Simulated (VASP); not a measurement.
# Sr (Fm-3m) in VASP: further runs

The runs below take Sr through single point, with PBEsol+D4, PBEsol.

Everything below comes from runs of VASP 6.6.1. Logs are shortened: lines on timing, memory, paths and dates and some standing lists are left out, and cuts for length are marked.

### 1 The cell of the first run

It takes space group Fm-3m (No. 225, cubic). The conventional cell has a = 5.207 Å, b = 5.207 Å, c = 5.207 Å, α = 90.00°, β = 90.00°, γ = 90.00°. Sr (site symmetry m-3m) has 12 Sr at 3.68 Å within 4.8 Å.

### 2 Single point, PBEsol+D4

File INCAR:

```
ALGO = Normal
EDIFF = 1E-6
ENCUT = 500
GGA = PS
GGA_COMPAT = False
ISIF = 2
ISMEAR = -1
IVDW = 13
LASPH = True
LCHARG = True
LELF = True
LREAL = False
LVHAR = True
LWAVE = False
NBANDS = 11
NELM = 120
PREC = Accurate
SIGMA = 0.05
```

File KPOINTS:

```
k-points
0
Gamma
  11 11 11
```

File POSCAR:

```
Sr
1.0
    0.0000000000      2.6035175856      2.6035175856
    2.6035175856      0.0000000000      2.6035175856
    2.6035175856      2.6035175856      0.0000000000
Sr
1
Direct
    0.0000000000      0.0000000000      0.0000000000
```

Potentials or basis: VASP PAW PBE potentials, release 64 (Sr_sv).

Launch:

```
$ cat potpaw_PBE.64/Sr_sv/POTCAR > POTCAR
$ mpirun -np 1 vasp_std > vasp.out
```

OUTCAR:

```text
EDIFF = 1E-6
   ENCUT = 500
   GGA = PS
   ISIF = 2
   ISMEAR = -1
   IVDW = 13
   LASPH = True
   LREAL = False
   NELM = 120
   PREC = Accurate

 ion  position               nearest neighbor table
   1  0.000  0.000  0.000-

  LATTYP: Found a face centered cubic cell.
 ALAT       =     5.2070351712

  Lattice vectors:

 A1 = (   0.0000000000,   2.6035175856,   2.6035175856)
 A2 = (   2.6035175856,   0.0000000000,   2.6035175856)
 A3 = (   2.6035175856,   2.6035175856,   0.0000000000)

Analysis of symmetry for initial positions (statically):
=====================================================================
 Subroutine PRICEL returns:
 Original cell was already a primitive cell.

 Routine SETGRP: Setting up the symmetry group for a
 face centered cubic supercell.

 Subroutine GETGRP returns: Found 48 space group operations
 (whereof 48 operations were pure point group operations)
 out of a pool of 48 trial point group operations.

The static configuration has the point symmetry O_h .

Analysis of symmetry for dynamics (positions and initial velocities):
=====================================================================
 Subroutine PRICEL returns:
 Original cell was already a primitive cell.

 Routine SETGRP: Setting up the symmetry group for a
 face centered cubic supercell.

 Subroutine GETGRP returns: Found 48 space group operations
 (whereof 48 operations were pure point group operations)
 out of a pool of 48 trial point group operations.

The dynamic configuration has the point symmetry O_h .

 Subroutine INISYM returns: Found 48 space group operations
 (whereof 48 operations are pure point group operations),
 and found     1 'primitive' translations

----------------------------------------------------------------------------------------

                                     Primitive cell

  volume of cell :      35.2949

  direct lattice vectors                    reciprocal lattice vectors
     0.000000000  2.603517586  2.603517586    -0.192047867  0.192047867  0.192047867
     2.603517586  0.000000000  2.603517586     0.192047867 -0.192047867  0.192047867
     2.603517586  2.603517586  0.000000000     0.192047867  0.192047867 -0.192047867

  length of vectors
     3.681929879  3.681929879  3.681929879     0.332636664  0.332636664  0.332636664

  position of ions in fractional coordinates (direct lattice)
     0.000000000  0.000000000  0.000000000

  ion indices of the primitive-cell ions
   primitive index   ion index
                 1           1

----------------------------------------------------------------------------------------

 KPOINTS: k-points

Automatic generation of k-mesh.
 Grid dimensions read from file:
 generate k-points for:   11   11   11

 Generating k-lattice:

  Cartesian coordinates                     Fractional coordinates (reciprocal lattice)
    -0.017458897  0.017458897  0.017458897     0.090909091  0.000000000  0.000000000
     0.017458897 -0.017458897  0.017458897     0.000000000  0.090909091  0.000000000
     0.017458897  0.017458897 -0.017458897     0.000000000  0.000000000  0.090909091

  Length of vectors
     0.030239697  0.030239697  0.030239697

  Shift w.r.t. Gamma in fractional coordinates (k-lattice)
     0.000000000  0.000000000  0.000000000

 Subroutine IBZKPT returns following result:
 ===========================================

 Found     56 irreducible k-points:

 Following reciprocal coordinates:
            Coordinates               Weight
  0.000000  0.000000  0.000000      1.000000
  0.090909  0.000000  0.000000      8.000000
  0.181818  0.000000  0.000000      8.000000
  0.272727  0.000000  0.000000      8.000000
  0.363636  0.000000  0.000000      8.000000
  0.454545  0.000000  0.000000      8.000000
[... 16 lines left out ...]
 -0.272727  0.181818  0.000000     24.000000
 -0.181818  0.181818  0.000000     12.000000
 [... further k-points ...]
   k-points           NKPTS =     56   k-points in BZ     NKDIM =     56   number of bands    NBANDS=     11
   number of dos      NEDOS =    301   number of ions     NIONS =      1
   total plane-waves  NPLWV =  21952
   dimension x,y,z NGX =    28 NGY =   28 NGZ =   28
   dimension x,y,z NGXF=    56 NGYF=   56 NGZF=   56
   ions per type =               1
   NGX,Y,Z   is equivalent  to a cutoff of  12.64, 12.64, 12.64 a.u.
   NGXF,Y,Z  is equivalent  to a cutoff of  25.29, 25.29, 25.29 a.u.
 SYSTEM =  unknown system
   PREC   = accura    normal or accurate (medium, high low for compatibility)
   ISTART =      0    job   : 0-new  1-cont  2-samecut
   ICHARG =      2    charge: 1-file 2-atom 10-const
   ISPIN  =      1    spin polarized calculation?
   LNONCOLLINEAR =      F non collinear calculations
   LSORBIT =      F    spin-orbit coupling
   LASPH  =      T    aspherical Exc in radial PAW
   ENCUT  =  500.0 eV  36.75 Ry    6.06 a.u.   6.71  6.71  6.71*2*pi/ulx,y,z
   NELM   =    120;   NELMIN=  2; NELMDL= -5     # of ELM steps
   EDIFF  = 0.1E-05   stopping-criterion for ELM
   LREAL  =      F    real-space projection
   EDIFFG = 0.1E-04   stopping-criterion for IOM
   NSW    =      0    number of steps for IOM
   IBRION =     -1    ionic relax: 0-MD 1-quasi-New 2-CG
   NFREE  =      0    steps in history (QN), initial steepest desc. (CG)
   ISIF   =      2    stress and relaxation
   ISYM   =      2    0-nonsym 1-usesym 2-fastsym
   POTIM  = 0.5000    time-step for ionic-motion
   TEBEG  =    0.0;   TEEND  =   0.0 temperature during run
   PSTRESS=    0.0 pullay stress
   NELECT =      10.0000    total number of electrons
   NUPDOWN=      -1.0000    fix difference up-down
   EMIN   =  10.00;   EMAX   =-10.00  energy-range for DOS
   EFERMI =   0.00;   METHOD = LEGACY
   ISMEAR =    -1;   SIGMA  =   0.05  broadening in eV -4-tet -1-fermi 0-gaus
   EFERMI_NEDOS =   21; number of points for ismear=-14 and -15
   IALGO  =     38    algorithm
   IMIX   =      4    mixing-type and parameters
     AMIX     =   0.40;   BMIX     =  1.00
     AMIX_MAG =   1.60;   BMIX_MAG =  1.00
  volume/ion in A,a.u.               =      35.29       238.18
  Fermi-wavevector in a.u.,A,eV,Ry     =   1.075237  2.031904 15.730175  1.156135
  Thomas-Fermi vector in A             =   2.211088
   LORBIT       =      0    0 simple, 1 ext, 2 COOP (PROOUT), +10 PAW based schemes
   GGA     = PS    functional components
   LHFCALC =     F    Hartree Fock is set to
   AEXX    =    0.0000 exact exchange contribution
   IVDW    =    13    specifies the selected vdW correction
   LEPSILON=     F    determine dielectric tensor
   LRPA    =     F    only Hartree local field effects (RPA)
 non-spin polarized calculation
  energy-cutoff  :      500.00
  volume of cell :       35.29
 maximum number of plane-waves:       914
   NGX = 13   NGY = 13   NGZ = 13

 number of electron      10.0000000 magnetization

 Free energy of the ion-electron system (eV)
  ---------------------------------------------------
  ext. energy  EPLUGINS =         0.00000000
  ---------------------------------------------------
  free energy    TOTEN  =        -1.48965362 eV

  energy without entropy =       -1.48193618  energy(sigma->0) =       -1.48579490

 E-fermi :   3.2121     XC(G=0):  -8.9559

 val. band max:        3.1541805906   @ k =  -0.3636   0.2727   0.0000
 cond. band min:       3.2485509636   @ k =  -0.4545   0.4545   0.0909
 fundamental gap:      0.0943703730
 Fermi energy:         3.2121298705

 k-point     1 :       0.0000    0.0000    0.0000
  band No.  band energies     occupation
      1     -32.5489      2.00000
      2     -14.2125      2.00000
      3     -14.2125      2.00000
      4     -14.2125      2.00000
      5      -0.9367      2.00000
      6       6.0370      0.00000
      7       6.0370      0.00000
      8       6.0370      0.00000
      9       8.3927      0.00000
     10       8.3927      0.00000
     11      11.8450      0.00000

 k-point     2 :       0.0909    0.0000    0.0000
  band No.  band energies     occupation
      1     -32.5409      2.00000
      2     -14.2867      2.00000
      3     -14.2211      2.00000
      4     -14.2211      2.00000
      5      -0.7220      2.00000
      6       5.7394      0.00000
      7       6.1380      0.00000
      8       6.1380      0.00000
      9       8.2393      0.00000
     10       8.2393      0.00000
     11      12.3789      0.00000

 k-point     3 :       0.1818    0.0000    0.0000
  band No.  band energies     occupation
      1     -32.5194      2.00000
      2     -14.4798      2.00000
      3     -14.2440      2.00000
      4     -14.2440      2.00000
      5      -0.1318      2.00000
      6       5.1300      0.00000
      7       6.3080      0.00000
      8       6.3080      0.00000
      9       8.0670      0.00000
     10       8.0670      0.00000
     11      12.6351      0.00000

 k-point     4 :       0.2727    0.0000    0.0000
  band No.  band energies     occupation
      1     -32.4911      2.00000
      2     -14.7207      2.00000
      3     -14.2737      2.00000
      4     -14.2737      2.00000
      5       0.6710      2.00000
      6       4.5952      0.00000
      7       6.2256      0.00000
      8       6.2256      0.00000
      9       8.4121      0.00000
     10       8.4121      0.00000
     11      11.8125      0.00000
[... 239 lines left out ...]
 k-point    22 :      -0.3636    0.1818    0.0000
  band No.  band energies     occupation
      1     -32.4399      2.00000
      2     -14.9444      2.00000
      3     -14.5095      2.00000
      4     -14.3383      2.00000
      5       2.4288      2.00000
      6       3.9810      0.00000
      7       4.9525      0.00000
      8       6.4314      0.00000
      9       8.9810      0.00000
     10      10.6202      0.00000
     11      12.0332      0.00000

 k-point    23 :      -0.2727    0.1818    0.0000
  band No.  band energies     occupation
      1     -32.4575      2.00000
      2     -14.8347      2.00000
      3     -14.4837      2.00000
      4     -14.3002      2.00000
      5       1.8297      2.00000
      6       4.2705      0.00000
      7       5.0206      0.00000
      8       6.6044      0.00000
      9       7.9350      0.00000
     10      10.4460      0.00000
     11      12.8377      0.00000

 k-point    24 :      -0.1818    0.1818    0.0000
  band No.  band energies     occupation
      1     -32.4816      2.00000
      2     -14.6975      2.00000
      3     -14.4091      2.00000
      4     -14.2649      2.00000
      5       1.0096      2.00000
      6       4.5078      0.00000
      7       5.5709      0.00000
      8       6.9439      0.00000
      9       7.1114      0.00000
     10       9.5163      0.00000
     11      13.3575      0.00000

 [... further k-points ...]

------------------------ aborting loop because EDIFF is reached ----------------------------------------

  DFT-D4 for vdW energy calculation

  Edisp (eV):   -0.08019

  FORCE on cell =-STRESS in cart. coord.  units (eV):
  Direction    XX          YY          ZZ          XY          YZ          ZX
  --------------------------------------------------------------------------------------
  -------------------------------------------------------------------------------------
  Total       1.84778     1.84778     1.84778     0.00000    -0.00000    -0.00000
  in kB      83.87840    83.87840    83.87840     0.00000    -0.00000    -0.00000
  external pressure =       83.88 kB  Pullay stress =        0.00 kB

 VOLUME and BASIS-vectors are now :
 -----------------------------------------------------------------------------
  energy-cutoff  :      500.00
  volume of cell :       35.29
      direct lattice vectors                 reciprocal lattice vectors
     0.000000000  2.603517586  2.603517586    -0.192047867  0.192047867  0.192047867
     2.603517586  0.000000000  2.603517586     0.192047867 -0.192047867  0.192047867
     2.603517586  2.603517586  0.000000000     0.192047867  0.192047867 -0.192047867

 POSITION                                       TOTAL-FORCE (eV/Angst)
 -----------------------------------------------------------------------------------
      0.00000      0.00000      0.00000        -0.000000      0.000000     -0.000000
 -----------------------------------------------------------------------------------
    total drift:                               -0.000000     -0.000000     -0.000000

  FREE ENERGIE OF THE ION-ELECTRON SYSTEM (eV)
  ---------------------------------------------------
  free  energy   TOTEN  =        -1.5698471811 eV

  energy  without entropy=       -1.5621297396  energy(sigma->0) =       -1.56598846
```

Run time: 16 s. Hardware: 1 thread of Intel Xeon 8481C, shared host; peak memory 0.17 GiB.

Results:

| Property | Result |
| --- | --- |
| Free energy | -1.5698 eV |
| Pressure | 8.4 GPa |
| Band gap on the k mesh | zero (bands 5 and 6 overlap by 0.18 eV) |
| Dispersion energy per atom | -0.080 eV |

Caveat: the cell stands under pressure; the PAW data sets were made with another functional, which shifts forces and pressure a little.

### 3 Single point, PBEsol

This run uses another cell than the first one, of 43.60 Å³/atom.

File INCAR:

```
SYSTEM = Sr
PREC = Accurate
ENCUT = 500
EDIFF = 1E-6
ISMEAR = -1
SIGMA = 0.001
LREAL = .False.
LASPH = .True.
NELM = 120
ALGO = Normal
ISIF = 2
LWAVE = .False.
LCHARG = .False.
GGA = PS
NBANDS = 11
GGA_COMPAT = .False.
```

File KPOINTS:

```
regular mesh
0
Gamma
  11 11 11
  0 0 0
```

File POSCAR:

```
Sr
1.0
    0.0000000000      2.7935126345      2.7935126345
    2.7935126345      0.0000000000      2.7935126345
    2.7935126345      2.7935126345      0.0000000000
Sr
1
Direct
    0.0000000000      0.0000000000      0.0000000000
```

Potentials or basis: VASP PAW PBE potentials, release 64 (Sr_sv).

Launch:

```
$ cat potpaw_PBE.64/Sr_sv/POTCAR > POTCAR
$ mpirun -np 1 vasp_std > vasp.out
```

OUTCAR:

```text
SYSTEM = Sr
   PREC = Accurate
   ENCUT = 500
   EDIFF = 1E-6
   ISMEAR = -1
   LREAL = .False.
   LASPH = .True.
   NELM = 120
   ISIF = 2
   GGA = PS

 ion  position               nearest neighbor table
   1  0.000  0.000  0.000-

  LATTYP: Found a face centered cubic cell.
 ALAT       =     5.5870252690

  Lattice vectors:

 A1 = (   0.0000000000,   2.7935126345,   2.7935126345)
 A2 = (   2.7935126345,   0.0000000000,   2.7935126345)
[... 515 lines left out ...]
     11      11.0024      0.00000

 [... further k-points ...]

------------------------ aborting loop because EDIFF is reached ----------------------------------------

  FORCE on cell =-STRESS in cart. coord.  units (eV):
  Direction    XX          YY          ZZ          XY          YZ          ZX
  --------------------------------------------------------------------------------------
  -------------------------------------------------------------------------------------
  Total        0.7982019      0.7982019      0.7982019     -0.0000000     -0.0000000      0.0000000
  in kB       29.3319840     29.3319840     29.3319840     -0.0000000     -0.0000000      0.0000000
  external PRESSURE =      29.3319840 kB  Pullay stress =       0.0000000 kB

 VOLUME and BASIS-vectors are now :
 -----------------------------------------------------------------------------
  energy-cutoff  :      500.00
  volume of cell :       43.60
      direct lattice vectors                 reciprocal lattice vectors
     0.000000000  2.793512634  2.793512634    -0.178986124  0.178986124  0.178986124
     2.793512634  0.000000000  2.793512634     0.178986124 -0.178986124  0.178986124
     2.793512634  2.793512634  0.000000000     0.178986124  0.178986124 -0.178986124

 POSITION                                       TOTAL-FORCE (eV/Angst)
 -----------------------------------------------------------------------------------
      0.00000      0.00000      0.00000         0.000000      0.000000     -0.000000
 -----------------------------------------------------------------------------------
    total drift:                               -0.000000     -0.000000     -0.000000

  FREE ENERGIE OF THE ION-ELECTRON SYSTEM (eV)
  ---------------------------------------------------
  free  energy   TOTEN  =        -1.7771511867 eV

  energy  without entropy=       -1.7771511867  energy(sigma->0) =       -1.77715119
```

OSZICAR:

```text
N       E                     dE             d eps       ncg     rms          rms(c)
DAV:   1     0.332188038401E+02    0.33219E+02   -0.49197E+03  1240   0.791E+02
DAV:   2    -0.425673125919E+00   -0.33644E+02   -0.32928E+02  1466   0.152E+02
DAV:   3    -0.173672838515E+01   -0.13111E+01   -0.13021E+01  1740   0.226E+01
DAV:   4    -0.178843561212E+01   -0.51707E-01   -0.51652E-01  1592   0.407E+00
DAV:   5    -0.178961229545E+01   -0.11767E-02   -0.11767E-02  1735   0.445E-01    0.135E+01
DAV:   6    -0.178184561972E+01    0.77667E-02   -0.54923E-03  1929   0.762E-01    0.781E+00
DAV:   7    -0.177712056568E+01    0.47251E-02   -0.11024E-02  1943   0.101E+00    0.193E-01
DAV:   8    -0.177713626360E+01   -0.15698E-04   -0.21903E-04  1607   0.110E-01    0.447E-02
DAV:   9    -0.177714978369E+01   -0.13520E-04   -0.35435E-05  1847   0.311E-02    0.192E-02
DAV:  10    -0.177715166135E+01   -0.18777E-05   -0.58936E-06  1403   0.204E-02    0.756E-03
DAV:  11    -0.177715118670E+01    0.47465E-06   -0.56644E-07   793   0.635E-03
   1 F= -.17771512E+01 E0= -.17771512E+01  d E =0.000000E+00
```

stdout:

```text
POSCAR found type information on POSCAR Sr
 POSCAR found :  1 types and       1 ions
 scaLAPACK will be used
 -----------------------------------------------------------------------------
|                                                                             |
|                                                                             |
|     You enforced a specific xc type in the INCAR file but a different       |
|     I HOPE YOU KNOW WHAT YOU ARE DOING!                                     |
|                                                                             |
 -----------------------------------------------------------------------------

 LDA part: xc-table for (Slater+PW92), standard interpolation
 POSCAR, INCAR and KPOINTS ok, starting setup
 FFT: planning ... GRIDC
 FFT: planning ... GRID_SOFT
 FFT: planning ... GRID
 WAVECAR not read
 entering main loop
```

Run time: 32 s. Hardware: 1 thread of AMD EPYC (Zen 3), shared host; peak memory 0.15 GiB.

Results:

| Property | Result |
| --- | --- |
| Free energy | -1.7772 eV |
| Pressure | 2.9 GPa |

Caveat: the PAW data sets were made with another functional, which shifts forces and pressure a little.

### 4 Single point, PBEsol (31.14 Å³/atom)

This run uses another cell than the first one, of 31.14 Å³/atom.

Edit INCAR of step 3 so:

```diff
@@ -5,3 +5,3 @@
 ISMEAR = -1
-SIGMA = 0.001
+SIGMA = 0.05
 LREAL = .False.
```

File KPOINTS:

```
Automatic mesh
0
Gamma
  11 11 11
  0 0 0
```

File POSCAR:

```
Sr
1.0
    0.0000000000      2.4971308193      2.4971308193
    2.4971308193      0.0000000000      2.4971308193
    2.4971308193      2.4971308193      0.0000000000
Sr
1
Direct
    0.0000000000      0.0000000000      0.0000000000
```

Launch:

```
$ cat potpaw_PBE.64/Sr_sv/POTCAR > POTCAR
$ mpirun -np 1 vasp_std > vasp.out
```

Wall time 20 s (1 thread of Intel Xeon 8481C, shared host); peak memory 0.16 GiB.

The run converged. Its results:

```
Free energy            : -1.2040 eV
Pressure               : 13.6 GPa
Band gap on the k mesh : zero (bands 5 and 6 overlap by 0.50 eV)
```

Levels at points of the mesh, in eV from the Fermi level:
| k point | band 2 | band 3 | band 4 | band 5 | band 6 | band 7 | band 8 | band 9 |
| --- | --- | --- | --- | --- | --- | --- | --- | --- |
| (0.00, 0.00, 0.00) | -17.08 | -17.08 | -17.08 | -4.13 | 3.00 | 3.00 | 3.00 | 5.67 |

Caveat: the cell stands under pressure; the PAW data sets were made with another functional, which shifts forces and pressure a little.

### 5 Overview

```csv
level,cell,smearing,gap on the mesh (eV),pressure (GPa)
PBEsol+D4,"a = 3.682 Å, angles 60.0°, 1 atom",fermi-dirac 0.05 eV,none,8.4
PBEsol,"a = 3.951 Å, angles 60.0°, 1 atom",fermi-dirac 0.001 eV,-,2.9
PBEsol,"a = 3.531 Å, angles 60.0°, 1 atom",fermi-dirac 0.05 eV,none,13.6
```

Alike in all rows: task single point; potentials or basis VASP PAW PBE potentials, release 64 (Sr_sv); no spin polarisation; k mesh 11 × 11 × 11; cutoff (eV) 500.

Caveats: the PAW data sets were made with another functional, which shifts forces and pressure a little; the cell stands under pressure (at least some runs).

Absolute energies hang on the potentials; compare differences alone.

The gap in the log of VASP goes by the Fermi energy; the results here count the filled bands.